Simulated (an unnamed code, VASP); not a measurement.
## SiN in VASP and in the unnamed code

File INCAR:

```
SYSTEM = SiN
PREC = Accurate
ENCUT = 600
EDIFF = 1E-6
ISMEAR = 0
SIGMA = 0.1
LREAL = .False.
LASPH = .True.
NELM = 200
ALGO = Normal
ISIF = 2
LWAVE = .False.
LCHARG = .False.
ISPIN = 2
MAGMOM = 0 1
LORBIT = 11
GGA = PE
NBANDS = 16
GGA_COMPAT = .False.
```

The input KPOINTS:

```
regular mesh
0
Gamma
  6 6 6
  0 0 0
```

POSCAR

```
SiN
1.0
    2.8628097350      0.0000000000      0.0000000000
   -1.4314048675      2.4792659567      0.0000000000
    0.0000000000      0.0000000000      2.7922374524
Si N
1 1
Direct
    0.0000000000      0.0000000000      0.0000000000
    0.6666666667      0.3333333333      0.5000000000
```

Input for the unnamed code:

```yaml
crystal:
  lattice:
    - [2.862809735, 0.0, 0.0]
    - [-1.4314048675, 2.4792659567, 0.0]
    - [0.0, 0.0, 2.7922374524]
  atoms:
    - { symbol: Si, position: [0.0, 0.0, 0.0] }
    - { symbol: "N", position: [0.6666666667, 0.3333333333, 0.5], spin: 1.0 }
basis:
  ecutwfc: 420
kpoints:
  mp_grid: { grid: [6, 6, 6] }
hamiltonian:
  xc: pbe
scf:
  occupations: { method: gaussian, width: 0.1 }
  lower_state_search: "off"
output:
  forces: true
  stress: true
  eigenvalues: true
  populations: true
magnetization:
  spin_polarized: true
```

Alike in both runs: task single point; functional PBE; k mesh 6 × 6 × 6; occupations gaussian, width 0.1 eV; collinear spin.

|  | VASP | unnamed code |
| --- | --- | --- |
| version | VASP 6.6.1 | unnamed code |
| potentials or method | VASP PAW PBE potentials, release 64 (Si, N) | scalar-relativistic, plane waves, PAW |
| plane-wave cutoff (eV) | 600 | 420 |
| valence electrons in the cell | 9 | 9 |

The unnamed code gave:

```
gap on the k mesh at the Fermi level (eV)                     : none
pressure (GPa)                                                : -16.9
traceless stress, the component that is largest in VASP (GPa) : -5.19
net moment per atom (μB)                                      : 0.00
```

Task: What did VASP give for the same quantities?

Result: gap on the k mesh at the Fermi level (eV): none; pressure (GPa): -17.0; traceless stress, the component that is largest in VASP (GPa): -5.21; net moment per atom (μB): 0.00.

A gap of «none» marks a metal or a gap that the smearing closes. With one functional, cell and mesh, what is left measures potentials, basis and numerics. The unnamed code's warnings: seeded moment not kept.

The k mesh is coarse, so the values compare programs but aren't converged.

Run times:

- unnamed code: 1.3 s of wall time on 1 thread of an Intel Xeon 6975P-C (Granite Rapids), started by `dft run input.yaml --threads 1 --pin off --max-ram 2560MiB --backend cpu --events-out ev --progress --plain --runs-dir out`.

Each run was timed once on a shared host, so it is rough. A time includes anything else that the run computed. The unnamed code was a development build. These times show the scale of the cost.
